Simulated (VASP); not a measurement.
# CrBrO (Pmmn) in VASP: a series of runs, part 2 of 2

VASP 6.6.1. The steps go on from the part before.

### 3 Single point, LDA+U, collinear spin

Input file INCAR:

```
PREC     = Accurate       # precision mode
ENCUT    = 520            # plane-wave cutoff, eV
EDIFF    = 1E-6           # SCF threshold, eV
ISMEAR   = 0              # smearing method
SIGMA    = 0.05           # smearing width, eV
LREAL    = F              # projectors in reciprocal space
LASPH    = T              # aspherical terms in the spheres
NELM     = 150            # most SCF steps
ALGO     = Normal         # electronic algorithm
ISIF     = 2              # what is computed and relaxed
LWAVE    = F              # write WAVECAR
LCHARG   = F              # write CHGCAR
ISPIN    = 2              # spin polarisation
MAGMOM   = 2.21 2.21 -0.11 -0.11 -0.12 -0.12 # initial moments
LORBIT   = 11             # projections on sites
NUPDOWN  = 4.5            # fixed moment
LMAXMIX  = 4              # l up to which the mixer works
LDAU     = T              # DFT+U
LDAUTYPE = 2            
LDAUL    = 2 -1 -1        # shell
LDAUU    = 4 0 0          # U, eV
LDAUJ    = 0 0 0        
LDAUPRINT= 1            
GGA      = CA             # functional
NBANDS   = 38             # bands
```

Input file KPOINTS:

```
Automatic mesh
0
Gamma
  6 5 3
```

Input file POSCAR:

```
CrBrO
1.0
    3.2319999400      0.0000000000      0.0000000000
    0.0000000000      3.8629999300      0.0000000000
    0.0000000000      0.0000000000      8.3599998500
Cr Br O
2 2 2
Direct
    0.5000000000      0.5000000000      0.1020000000
    0.0000000000      0.0000000000      0.8980000000
    0.0000000000      0.5000000000      0.3200000000
    0.5000000000      0.0000000000      0.6800000000
    0.0000000000      0.5000000000      0.9650000000
    0.5000000000      0.0000000000      0.0350000000
```

Potentials or basis: VASP PAW LDA potentials, release 64 (Cr_pv, Br, O).

Started as:

```
cat potpaw_LDA.64/Cr_pv/POTCAR potpaw_LDA.64/Br/POTCAR potpaw_LDA.64/O/POTCAR > POTCAR
mpirun -np 1 vasp_std > vasp.out
```

OUTCAR:

```text
PREC = Accurate
   ENCUT = 520
   EDIFF = 1E-6
   ISMEAR = 0
   LREAL = F
   LASPH = T
   NELM = 150
   ISIF = 2
   ISPIN = 2
   LORBIT = 11
   NUPDOWN = 4.5
   GGA = CA

 ion  position               nearest neighbor table
   1  0.500  0.500  0.102-   5 1.98   5 1.98   6 2.01   6 2.01   3 2.44   3 2.44   2 3.04   2 3.04
                             2 3.04   2 3.04
   2  0.000  0.000  0.898-   6 1.98   6 1.98   5 2.01   5 2.01   4 2.44   4 2.44   1 3.04   1 3.04
                             1 3.04   1 3.04
   3  0.000  0.500  0.320-   1 2.44   1 2.44
   4  0.500  0.000  0.680-   2 2.44   2 2.44
   5  0.000  0.500  0.965-   1 1.98   1 1.98   2 2.01   2 2.01
   6  0.500  0.000  0.035-   2 1.98   2 1.98   1 2.01   1 2.01

  LATTYP: Found a simple orthorhombic cell.
 ALAT       =     3.2319999400
 B/A-ratio  =     1.1952351490
 C/A-ratio  =     2.5866336650

  Lattice vectors:

 A1 = (   3.2319999400,   0.0000000000,   0.0000000000)
[... 2209 lines left out ...]
  -------------------------------------------------------------------------------------
  Total        1.5087533     -4.0424054      0.5992769      0.0000000      0.0000000      0.0000000
  in kB       23.1593565    -62.0509066      9.1988981      0.0000000      0.0000000      0.0000000
  external PRESSURE =      -9.8975507 kB  Pullay stress =       0.0000000 kB

 VOLUME and BASIS-vectors are now :
 -----------------------------------------------------------------------------
  energy-cutoff  :      520.00
  volume of cell :      104.38
      direct lattice vectors                 reciprocal lattice vectors
     3.231999940  0.000000000  0.000000000     0.309405946  0.000000000  0.000000000
     0.000000000  3.862999930  0.000000000     0.000000000  0.258866171  0.000000000
     0.000000000  0.000000000  8.359999850     0.000000000  0.000000000  0.119617227

 POSITION                                       TOTAL-FORCE (eV/Angst)
 -----------------------------------------------------------------------------------
      1.61600      1.93150      0.85272         0.000000      0.000000      0.147974
      0.00000      0.00000      7.50728         0.000000      0.000000     -0.147974
      0.00000      1.93150      2.67520         0.000000      0.000000      0.115832
      1.61600      0.00000      5.68480         0.000000      0.000000     -0.115832
      0.00000      1.93150      8.06740         0.000000      0.000000     -0.662272
      1.61600      0.00000      0.29260         0.000000      0.000000      0.662272
 -----------------------------------------------------------------------------------
    total drift:                                0.000000      0.000000      0.000000

  FREE ENERGIE OF THE ION-ELECTRON SYSTEM (eV)
  ---------------------------------------------------
  free  energy   TOTEN  =       -37.6048316849 eV

  energy  without entropy=      -37.5994262037  energy(sigma->0) =      -37.60212894

 total charge

# of ion       s       p       d       tot
------------------------------------------
    1        0.298   6.323   4.069  10.690
    2        0.298   6.323   4.069  10.690
    3        1.617   3.247   0.028   4.893
    4        1.617   3.247   0.028   4.893
    5        1.547   3.477   0.000   5.024
    6        1.547   3.477   0.000   5.024
--------------------------------------------------
tot          6.926  26.094   8.195  41.214

 magnetization (x)

# of ion       s       p       d       tot
------------------------------------------
    1        0.029   0.018   2.272   2.320
    2        0.029   0.018   2.272   2.320
    3       -0.001  -0.059   0.003  -0.058
    4       -0.001  -0.059   0.003  -0.058
    5       -0.004  -0.058   0.000  -0.063
    6       -0.004  -0.058   0.000  -0.063
--------------------------------------------------
tot          0.049  -0.199   4.549   4.399
```

OSZICAR:

```text
N       E                     dE             d eps       ncg     rms          rms(c)
DAV:   1     0.550375314847E+03    0.55038E+03   -0.25675E+04  3736   0.131E+03
DAV:   2     0.729163737891E+01   -0.54308E+03   -0.51240E+03  3852   0.384E+02
DAV:   3    -0.419395693822E+02   -0.49231E+02   -0.48323E+02  4194   0.123E+02
[... 11 lines left out ...]
DAV:  15    -0.376047280923E+02   -0.40378E-03   -0.83319E-04  3992   0.171E-01    0.799E-02
DAV:  16    -0.376047766933E+02   -0.48601E-04   -0.80235E-05  4014   0.574E-02    0.433E-02
DAV:  17    -0.376048079629E+02   -0.31270E-04   -0.34317E-05  4386   0.309E-02    0.263E-02
DAV:  18    -0.376048283508E+02   -0.20388E-04   -0.18845E-05  4154   0.243E-02    0.141E-02
DAV:  19    -0.376048309326E+02   -0.25818E-05   -0.71621E-06  3520   0.147E-02    0.868E-03
DAV:  20    -0.376048316849E+02   -0.75230E-06   -0.13760E-06  2096   0.647E-03
   1 F= -.37604832E+02 E0= -.37602129E+02  d E =-.540548E-02  mag=     4.5000
```

Wall time 2.3 min (1 thread of Intel Xeon (Emerald Rapids), shared host); peak memory 0.28 GiB.

What came out:

- Free energy: -37.6048 eV
- Pressure: -1.0 GPa
- Largest force: 0.662 eV/Å
- Net moment: 4.50 μB per cell
- Site moments: Cr +2.32; Br -0.06; O -0.06 μB
- Valence electrons inside the program's atomic spheres: Cr 10.69; Br 4.89; O 5.02

Forces in eV/Å, atoms in the order of the input:
```
Cr   0.000  0.000  0.148
Cr   0.000  0.000 -0.148
Br   0.000  0.000  0.116
Br   0.000  0.000 -0.116
O    0.000  0.000 -0.662
O    0.000  0.000  0.662
```

Eigenvalues of the final occupation matrices:
```csv
site,spin,trace,eigenvalues
site 1 d,1,3.19,0.29 0.32 0.71 0.93 0.94
site 1 d,2,0.91,0.05 0.06 0.20 0.22 0.37
site 2 d,1,3.19,0.29 0.32 0.71 0.93 0.94
site 2 d,2,0.91,0.05 0.06 0.20 0.22 0.37
```

Caveat: the stress differs along the axes, from -6 to 2 GPa; the total moment is fixed, so each spin has its own Fermi level and the state may be an excited one.
